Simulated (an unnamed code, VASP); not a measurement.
**TiTe2: VASP beside the unnamed code**

```
Ti Te
1.0
     6.73400    0.00000    0.00000
     0.00000    6.73400    0.00000
     0.00000    0.00000    3.82141
Ti Te
2 4
Cartesian
  0.0000 0.0000 0.0000
  3.3670 3.3670 1.9107
  1.3629 5.3711 1.9107
  2.0041 2.0041 0.0000
  4.7299 4.7299 0.0000
  5.3711 1.3629 1.9107
```

Alike in both runs: task relaxation of cell and atoms; functional PBE; k mesh 6 × 6 × 10; occupations gaussian, width 0.1 eV; no spin polarisation.

|  | VASP | unnamed code |
| --- | --- | --- |
| version | VASP 6.6.1 | unnamed code |
| potentials or method | VASP PAW PBE potentials, release 64 (Ti_sv, Te) | scalar-relativistic, plane waves, PAW |
| plane-wave cutoff (eV) | 600 | 420 |
| valence electrons in the cell | 48 | 88 |

```csv
,VASP,unnamed code,unnamed code less VASP
"gap on the k mesh at the Fermi level, each at its own relaxed structure (eV)",none,none,-
relaxed volume (Å³/atom),28.67,28.67,-0.009
relaxed length of the cell vector where the two differ most in proportion (Å),3.767,3.768,+0.0018
```

A gap of «none» marks a metal or a gap that the smearing closes. VASP's potentials hold 48 valence electrons a cell and the unnamed code's 88, so a difference there can come from the potentials and not from the codes.

Spin-orbit coupling is off throughout.

Cost of the runs:

- unnamed code: 182 s of wall time on 1 thread of an Arm Neoverse V2, started by `dft run input.yaml --threads 1 --pin off --max-ram 2560MiB --backend cpu --events-out ev --progress --plain --runs-dir out`.

Each time is that of a single run on a host shared with other jobs, which can slow it. The unnamed code's time covers its whole relaxation, of 5 steps. The unnamed code was a development build.
